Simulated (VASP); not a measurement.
Wanted: the native input for a VASP 6.6.1 run.

```
Task                   : single point
Functional             : r2SCAN
Potentials or basis    : VASP PAW PBE potentials, release 64 (Al, N)
Cutoff                 : 580 eV
k mesh                 : 9 × 9 × 1
Occupations            : gaussian, width 0.02 eV
Spin                   : no spin polarisation
Dipole correction      : yes
Further INCAR settings : ALGO = Normal; EDIFF = 1e-06; NBANDS = 11
```

System: AlN, a slab with vacuum.

```xyz
2
Lattice="3.2600 0.0000 0.0000 -1.6300 2.8232 0.0000 0.0000 0.0000 28.0000" Properties=species:S:1:pos:R:3 pbc="T T T"
Al    0.0000    1.8822   14.1430
N     1.6300    0.9411   13.8570
```

One way to write it, as run:

POSCAR

```
AlN
1.0
    3.2600000000      0.0000000000      0.0000000000
   -1.6300000000      2.8232428163      0.0000000000
    0.0000000000      0.0000000000     28.0000000000
Al N
1 1
Direct
    0.3333333333      0.6666666667      0.5051071429
    0.6666666667      0.3333333333      0.4948928571
```

INCAR.step1

```
PREC = Accurate
ENCUT = 580
ISMEAR = 0
SIGMA = 0.02
LREAL = F
LASPH = T
NELM = 120
LDIPOL = T
IDIPOL = 3
DIPOL = 0.5 0.5 0.500
NBANDS = 11
GGA = PE
ALGO = Normal
EDIFF = 1E-5
LWAVE = T
LCHARG = F
GGA_COMPAT = F
NELMDL = -8
```

INCAR.step2

```
PREC = Accurate
ENCUT = 580
EDIFF = 1E-6
ISMEAR = 0
SIGMA = 0.02
LREAL = F
LASPH = T
NELM = 120
ALGO = Normal
ISIF = 2
LWAVE = F
LCHARG = F
LDIPOL = T
IDIPOL = 3
DIPOL = 0.5 0.5 0.500
METAGGA = R2SCAN
LMIXTAU = T
NBANDS = 11
ISTART = 1
GGA_COMPAT = F
```

KPOINTS

```
Automatic mesh
0
Gamma
  9 9 1
```

Potentials or basis: VASP PAW PBE potentials, release 64 (Al, N).

Run with:

```bash
$ cat potpaw_PBE.64/Al/POTCAR potpaw_PBE.64/N/POTCAR > POTCAR
$ cp INCAR.step1 INCAR
$ mpirun -np 1 vasp_std > vasp.out
$ cp INCAR.step2 INCAR
$ mpirun -np 1 vasp_std > vasp.out
```

Results of the run:

```
Largest force          : 2.015 eV/Å
Band gap on the k mesh : 2.54 eV (least direct gap 3.21 eV)
```

Caveat: the PAW data sets were made with another functional, which shifts forces and pressure a little.

Wall time 5 min on 1 thread of Intel Xeon 8481C (shared host), peak memory 0.46 GiB.
